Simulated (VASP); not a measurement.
# SnPb3Se4 (Cmmm) in VASP: single point with PBE

Aim: the single point of SnPb3Se4 with PBE.

Program: VASP 6.6.1. These are calculated values, not measurements. Logs are shortened: lines on timing, memory, paths and dates and some standing lists are left out, and cuts for length are marked.

### Step 1. The cell of the first run

The structure is orthorhombic, space group Cmmm (No. 65). The conventional cell has a = 8.565 Å, b = 12.111 Å, c = 4.281 Å, α = 90.00°, β = 90.00°, γ = 90.00°. Within 3.9 Å of Sn (site symmetry mmm) lie 6 Se at 2.99 Å. Within 4.0 Å of Pb (site symmetry 2/m) lie 6 Se at 3.03 Å. Pb (site symmetry mmm) has 6 Se at 3.06 Å within 4.0 Å. Within 3.9 Å of Se (site symmetry m2m) lie 1 Sn at 2.99 Å and 5 Pb at 3.03 to 3.06 Å. Se (site symmetry 2mm) has 2 Sn at 2.99 Å and 4 Pb at 3.03 to 3.06 Å within 3.9 Å.

### Step 2. Single point, PBE (27.76 Å³/atom)

File INCAR:

```
SYSTEM = SnPb3Se4
PREC = Accurate
ENCUT = 520
EDIFF = 1E-6
ISMEAR = 0
SIGMA = 0.1
LREAL = .FALSE.
LASPH = .TRUE.
NELM = 60
ALGO = Normal
ISIF = 2
LWAVE = .FALSE.
LCHARG = .TRUE.
GGA = PE
LELF = .TRUE.
LVHAR = .TRUE.
NBANDS = 50
```

File KPOINTS:

```
regular mesh
0
G
  6 6 8
  0 0 0
```

File POSCAR:

```
SnPb3Se4
1.0
    4.2827172907     -6.0554742856      0.0000000000
    4.2827172907      6.0554742856      0.0000000000
    0.0000000000      0.0000000000      4.2809153769
Sn Pb Se
1 3 4
Direct
    0.0000000000      0.0000000000      0.0000000000
    0.0000000000      0.5000000000      0.5000000000
    0.5000000000      0.0000000000      0.5000000000
    0.5000000000      0.5000000000      0.0000000000
    0.7529054896      0.2470945104      0.0000000000
    0.7556319805      0.7556319805      0.5000000000
    0.2443680195      0.2443680195      0.5000000000
    0.2470945104      0.7529054896      0.0000000000
```

Potentials or basis: VASP PAW PBE potentials, release 64 (Sn_d, Pb_d, Se).

Command:

```sh
cat potpaw_PBE.64/Sn_d/POTCAR potpaw_PBE.64/Pb_d/POTCAR potpaw_PBE.64/Se/POTCAR > POTCAR
mpirun -np 1 vasp_std > vasp.out
```

OUTCAR:

```text
SYSTEM = SnPb3Se4
   PREC = Accurate
   ENCUT = 520
   EDIFF = 1E-6
   ISMEAR = 0
   LREAL = .FALSE.
   LASPH = .TRUE.
   NELM = 60
   ISIF = 2
   GGA = PE

 ion  position               nearest neighbor table
   1  0.000  0.000  0.000-   5 2.99   8 2.99   7 2.99   6 2.99   6 2.99   7 2.99
   2  0.000  0.500  0.500-   5 3.03   8 3.03   5 3.03   8 3.03   7 3.03   6 3.03
   3  0.500  0.000  0.500-   5 3.03   8 3.03   5 3.03   8 3.03   7 3.03   6 3.03
   4  0.500  0.500  0.000-   6 3.06   7 3.06   6 3.06   7 3.06   5 3.06   8 3.06
   5  0.753  0.247  0.000-   1 2.99   2 3.03   3 3.03   2 3.03   3 3.03   4 3.06
   6  0.756  0.756  0.500-   1 2.99   1 2.99   3 3.03   2 3.03   4 3.06   4 3.06
   7  0.244  0.244  0.500-   1 2.99   1 2.99   3 3.03   2 3.03   4 3.06   4 3.06
   8  0.247  0.753  0.000-   1 2.99   2 3.03   3 3.03   2 3.03   3 3.03   4 3.06

  LATTYP: Found a base centered orthorhombic cell.
 ALAT       =     8.5654345814
 B/A-ratio  =     1.4139327615
 C/A-ratio  =     0.4997896296

  Lattice vectors:

 A1 = (   4.2827172907,  -6.0554742856,   0.0000000000)
 A2 = (   4.2827172907,   6.0554742856,   0.0000000000)
 A3 = (   0.0000000000,   0.0000000000,   4.2809153769)

Analysis of symmetry for initial positions (statically):
=====================================================================
 Subroutine PRICEL returns:
 Original cell was already a primitive cell.

 Routine SETGRP: Setting up the symmetry group for a
 base centered orthorhombic supercell.

 Subroutine GETGRP returns: Found  8 space group operations
 (whereof  8 operations were pure point group operations)
 out of a pool of  8 trial point group operations.

The static configuration has the point symmetry D_2h.

Analysis of symmetry for dynamics (positions and initial velocities):
=====================================================================
 Subroutine PRICEL returns:
 Original cell was already a primitive cell.

 Routine SETGRP: Setting up the symmetry group for a
 base centered orthorhombic supercell.

 Subroutine GETGRP returns: Found  8 space group operations
 (whereof  8 operations were pure point group operations)
 out of a pool of  8 trial point group operations.

The dynamic configuration has the point symmetry D_2h.

 Subroutine INISYM returns: Found  8 space group operations
 (whereof  8 operations are pure point group operations),
 and found     1 'primitive' translations

----------------------------------------------------------------------------------------

                                     Primitive cell

  volume of cell :     222.0415

  direct lattice vectors                    reciprocal lattice vectors
     4.282717291 -6.055474286  0.000000000     0.116748309 -0.082569915  0.000000000
     4.282717291  6.055474286  0.000000000     0.116748309  0.082569915  0.000000000
     0.000000000  0.000000000  4.280915377     0.000000000  0.000000000  0.233594900

  length of vectors
     7.416902063  7.416902063  4.280915377     0.142996358  0.142996358  0.233594900

  position of ions in fractional coordinates (direct lattice)
     0.000000000  0.000000000  0.000000000
     0.000000000  0.500000000  0.500000000
     0.500000000  0.000000000  0.500000000
     0.500000000  0.500000000  0.000000000
     0.752905490  0.247094510  0.000000000
     0.755631980  0.755631980  0.500000000
     0.244368020  0.244368020  0.500000000
     0.247094510  0.752905490  0.000000000

  ion indices of the primitive-cell ions
   primitive index   ion index
                 1           1
                 2           2
                 3           3
                 4           4
                 5           5
                 6           6
                 7           7
                 8           8

----------------------------------------------------------------------------------------

 KPOINTS: regular mesh

Automatic generation of k-mesh.
 Grid dimensions read from file:
 generate k-points for:    6    6    8

 Generating k-lattice:

  Cartesian coordinates                     Fractional coordinates (reciprocal lattice)
     0.019458051 -0.013761653  0.000000000     0.166666667  0.000000000  0.000000000
     0.019458051  0.013761653  0.000000000     0.000000000  0.166666667  0.000000000
     0.000000000  0.000000000  0.029199363     0.000000000  0.000000000  0.125000000

  Length of vectors
     0.023832726  0.023832726  0.029199363

  Shift w.r.t. Gamma in fractional coordinates (k-lattice)
     0.000000000  0.000000000  0.000000000

 Subroutine IBZKPT returns following result:
 ===========================================

 Found     65 irreducible k-points:

 Following reciprocal coordinates:
            Coordinates               Weight
  0.000000  0.000000  0.000000      1.000000
  0.166667  0.000000  0.000000      4.000000
  0.333333  0.000000  0.000000      4.000000
  0.500000  0.000000  0.000000      2.000000
  0.166667  0.166667  0.000000      2.000000
  0.333333  0.166667  0.000000      4.000000
[... 16 lines left out ...]
  0.333333  0.333333  0.125000      4.000000
  0.500000  0.333333  0.125000      8.000000
 [... further k-points ...]
   k-points           NKPTS =     65   k-points in BZ     NKDIM =     65   number of bands    NBANDS=     50
   number of dos      NEDOS =    301   number of ions     NIONS =      8
   total plane-waves  NPLWV = 100352
   dimension x,y,z NGX =    56 NGY =   56 NGZ =   32
   dimension x,y,z NGXF=   112 NGYF=  112 NGZF=   64
   ions per type =               1   3   4
   NGX,Y,Z   is equivalent  to a cutoff of  12.55, 12.55, 12.43 a.u.
   NGXF,Y,Z  is equivalent  to a cutoff of  25.10, 25.10, 24.85 a.u.
 SYSTEM =  SnPb3Se4
   PREC   = accura    normal or accurate (medium, high low for compatibility)
   ISTART =      0    job   : 0-new  1-cont  2-samecut
   ICHARG =      2    charge: 1-file 2-atom 10-const
   ISPIN  =      1    spin polarized calculation?
   LNONCOLLINEAR =      F non collinear calculations
   LSORBIT =      F    spin-orbit coupling
   LASPH  =      T    aspherical Exc in radial PAW
   ENCUT  =  520.0 eV  38.22 Ry    6.18 a.u.  13.79 13.79  7.96*2*pi/ulx,y,z
   NELM   =     60;   NELMIN=  2; NELMDL= -5     # of ELM steps
   EDIFF  = 0.1E-05   stopping-criterion for ELM
   LREAL  =      F    real-space projection
   EDIFFG = 0.1E-04   stopping-criterion for IOM
   NSW    =      0    number of steps for IOM
   IBRION =     -1    ionic relax: 0-MD 1-quasi-New 2-CG
   NFREE  =      0    steps in history (QN), initial steepest desc. (CG)
   ISIF   =      2    stress and relaxation
   ISYM   =      2    0-nonsym 1-usesym 2-fastsym
   POTIM  = 0.5000    time-step for ionic-motion
   TEBEG  =    0.0;   TEEND  =   0.0 temperature during run
   PSTRESS=    0.0 pullay stress
   NELECT =      80.0000    total number of electrons
   NUPDOWN=      -1.0000    fix difference up-down
   EMIN   =  10.00;   EMAX   =-10.00  energy-range for DOS
   EFERMI =   0.00;   METHOD = LEGACY
   ISMEAR =     0;   SIGMA  =   0.10  broadening in eV -4-tet -1-fermi 0-gaus
   EFERMI_NEDOS =   21; number of points for ismear=-14 and -15
   IALGO  =     38    algorithm
   IMIX   =      4    mixing-type and parameters
     AMIX     =   0.40;   BMIX     =  1.00
     AMIX_MAG =   1.60;   BMIX_MAG =  1.00
  volume/ion in A,a.u.               =      27.76       187.30
  Fermi-wavevector in a.u.,A,eV,Ry     =   1.164913  2.201366 18.463403  1.357022
  Thomas-Fermi vector in A             =   2.301445
   LORBIT       =      0    0 simple, 1 ext, 2 COOP (PROOUT), +10 PAW based schemes
   GGA     = PE    functional components
   LHFCALC =     F    Hartree Fock is set to
   AEXX    =    0.0000 exact exchange contribution
   IVDW    =     0    specifies the selected vdW correction
   LEPSILON=     F    determine dielectric tensor
   LRPA    =     F    only Hartree local field effects (RPA)
 non-spin polarized calculation
 Gauss-broadening in eV      SIGMA  =   0.10
  energy-cutoff  :      520.00
  volume of cell :      222.04
 maximum number of plane-waves:      6032
   NGX = 27   NGY = 27   NGZ = 15

 number of electron      80.0000023 magnetization

 Free energy of the ion-electron system (eV)
  ---------------------------------------------------
  ext. energy  EPLUGINS =         0.00000000
  ---------------------------------------------------
  free energy    TOTEN  =       -32.64496364 eV

  energy without entropy =      -32.64417162  energy(sigma->0) =      -32.64456763

 E-fermi :   5.6152     XC(G=0):  -9.6401

 val. band max:        5.6048126863   @ k =   0.0000   0.0000   0.0000
 cond. band min:       5.6275269574   @ k =   0.0000   0.0000   0.0000
 fundamental gap:      0.0227142711
 Fermi energy:         5.6151736459

 k-point     1 :       0.0000    0.0000    0.0000
  band No.  band energies     occupation
      1     -16.0370      2.00000
      2     -16.0278      2.00000
      3     -16.0267      2.00000
      4     -16.0234      2.00000
      5     -16.0192      2.00000
      6     -11.5881      2.00000
[... 42 lines left out ...]
     49      10.1015      0.00000
     50      10.1057      0.00000

 k-point     2 :       0.1667    0.0000    0.0000
  band No.  band energies     occupation
      1     -16.0369      2.00000
      2     -16.0278      2.00000
      3     -16.0267      2.00000
      4     -16.0234      2.00000
      5     -16.0192      2.00000
      6     -11.5831      2.00000
[... 42 lines left out ...]
     49       9.7396      0.00000
     50       9.7423      0.00000

 k-point     3 :       0.3333    0.0000    0.0000
  band No.  band energies     occupation
      1     -16.0369      2.00000
      2     -16.0278      2.00000
      3     -16.0267      2.00000
      4     -16.0234      2.00000
      5     -16.0192      2.00000
      6     -11.5713      2.00000
[... 1102 lines left out ...]
     49       9.5625      0.00000
     50       9.6728      0.00000

 k-point    24 :       0.5000    0.3333    0.1250
  band No.  band energies     occupation
      1     -16.0357      2.00000
      2     -16.0295      2.00000
      3     -16.0256      2.00000
      4     -16.0233      2.00000
      5     -16.0197      2.00000
      6     -11.5487      2.00000
[... 42 lines left out ...]
     49       9.5146      0.00000
     50       9.5297      0.00000

 [... further k-points ...]

------------------------ aborting loop because EDIFF is reached ----------------------------------------

  FORCE on cell =-STRESS in cart. coord.  units (eV):
  Direction    XX          YY          ZZ          XY          YZ          ZX
  --------------------------------------------------------------------------------------
  -------------------------------------------------------------------------------------
  Total        4.5396312      4.5387930      4.5370448      0.0000000      0.0000000      0.0000000
  in kB       32.7564587     32.7504106     32.7377965      0.0000000      0.0000000      0.0000000
  external PRESSURE =      32.7482219 kB  Pullay stress =       0.0000000 kB

 VOLUME and BASIS-vectors are now :
 -----------------------------------------------------------------------------
  energy-cutoff  :      520.00
  volume of cell :      222.04
      direct lattice vectors                 reciprocal lattice vectors
     4.282717291 -6.055474286  0.000000000     0.116748309 -0.082569915  0.000000000
     4.282717291  6.055474286  0.000000000     0.116748309  0.082569915  0.000000000
     0.000000000  0.000000000  4.280915377     0.000000000  0.000000000  0.233594900

 POSITION                                       TOTAL-FORCE (eV/Angst)
 -----------------------------------------------------------------------------------
      0.00000      0.00000      0.00000         0.000000     -0.000000     -0.000000
      2.14136      3.02774      2.14046         0.000000     -0.000000     -0.000000
      2.14136     -3.02774      2.14046         0.000000     -0.000000     -0.000000
      4.28272      0.00000      0.00000        -0.000000     -0.000000     -0.000000
      4.28272     -3.06293      0.00000         0.000000      0.000706     -0.000000
      6.47232      0.00000      2.14046        -0.001182     -0.000000     -0.000000
      2.09312      0.00000      2.14046         0.001182     -0.000000     -0.000000
      4.28272      3.06293      0.00000         0.000000     -0.000706      0.000000
 -----------------------------------------------------------------------------------
    total drift:                                0.000000      0.000000     -0.000000

  FREE ENERGIE OF THE ION-ELECTRON SYSTEM (eV)
  ---------------------------------------------------
  free  energy   TOTEN  =       -32.6449636376 eV

  energy  without entropy=      -32.6441716215  energy(sigma->0) =      -32.64456763
```

It took 19 min on 1 thread of Intel Xeon 8481C, shared host; peak memory 0.74 GiB.

What came out:

```
Free energy            : -32.6450 eV
Pressure               : 3.3 GPa
Band gap on the k mesh : 0.02 eV
```

Caveat: the cell stands under pressure; spin-orbit coupling is left out, which moves the levels of the heavy elements.
